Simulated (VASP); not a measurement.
Here is a VASP 6.6.1 calculation.

INCAR

```
PREC = Accurate
ENCUT = 520
EDIFF = 1E-6
ISMEAR = -1
SIGMA = 0.01
LREAL = F
LASPH = T
NELM = 120
ALGO = Normal
ISIF = 2
LWAVE = F
LCHARG = F
GGA = PE
NBANDS = 85
GGA_COMPAT = F
```

The input KPOINTS:

```
regular mesh
0
Gamma
  1 1 1
```

POSCAR

```
GaSi11N15
1.0
    7.6633883300      0.0000000000      0.0000000000
   -3.8316941700      6.6366889800      0.0000000000
    0.0000000000      0.0000000000      5.8522780000
Si N Ga
11 15 1
Direct
    0.2466385092      0.8391856266      0.3818699317
    0.3870466561      0.2281462947      0.1230490076
    0.8285244540      0.5901944496      0.1229124796
    0.1668265745      0.4096853127      0.3721200531
    0.5903266950      0.7580859997      0.3708415766
    0.7723586182      0.1709254424      0.1235411236
    0.2478236405      0.8401374566      0.8643895591
    0.8289678123      0.5943361233      0.6231672521
    0.1672268431      0.4104010310      0.8742983501
    0.5909838933      0.7581607357      0.8756749081
    0.7634283067      0.1563886756      0.6238606573
    0.3334600562      0.6691898646      0.3754204773
    0.6576147754      0.3236885149      0.1236040051
    0.9714155856      0.6749139539      0.3791115186
    0.2860589386      0.9646781730      0.1232919899
    0.6632535226      0.6876186324      0.1234081840
    0.3117827112      0.2967392334      0.3638519906
    0.0255431221      0.3526677244      0.1232120210
    0.7211362373      0.0258927306      0.3701042568
    0.3342567925      0.6698438052      0.8704979497
    0.9718568776      0.6750577002      0.8669107995
    0.3878488835      1.0015339004      0.6245415888
    0.6619598534      0.6891226956      0.6230606270
    0.3124728846      0.2977260206      0.8824630341
    0.0205044687      0.3350848603      0.6232726812
    0.7233750976      0.0258338157      0.8772249028
    0.4492066929      0.2805248228      0.6230379008
```

Potentials or basis: VASP PAW PBE potentials, release 64 (Si, N, Ga_d).

Run with:

```console
$ cat potpaw_PBE.64/Si/POTCAR potpaw_PBE.64/N/POTCAR potpaw_PBE.64/Ga_d/POTCAR > POTCAR
$ mpirun -np 1 vasp_gam > vasp.out
```

Problem. Estimate the largest force.

Solution. 2.756 eV/Å.

Problem. Predict the pressure.

Solution. -0.8 GPa.

Problem. What does it give for the band gap on the k mesh?

Solution. 2.63 eV.

Forces in eV/Å, atoms in the order of the input:
```
Si   0.178  0.121 -0.121
Si   0.022  0.078  0.010
Si   0.122  0.309  0.012
Si   0.160  0.027  0.002
Si   0.016  0.064  0.079
Si  -0.051  0.160 -0.001
Si   0.102  0.008  0.218
Si  -0.024 -0.393 -0.002
Si   0.163  0.002  0.002
Si  -0.003  0.058 -0.078
Si   0.039  0.338 -0.024
N    0.043 -0.014 -0.051
N    0.016  0.189 -0.024
N    0.117  0.217  0.078
N    0.114  0.095  0.015
N    0.068  0.300 -0.003
N    0.205  0.051  0.076
N    0.186 -0.093  0.002
N   -0.401  0.187  0.077
N    0.024 -0.042  0.080
N    0.095  0.204 -0.058
N   -1.701 -2.163 -0.154
N    0.059  0.253  0.005
N    0.215  0.047 -0.060
N    0.188  0.045  0.002
N   -0.476  0.194 -0.095
Ga   0.523 -0.241  0.012
```

Caveat: the k points lie up to 1.07 Å⁻¹ apart.

The PBE single point behind this (27 atoms in its input) took 44 s (wall time) on one MPI rank of Intel Xeon Platinum 8375C (Ice Lake). The host was shared with other jobs.
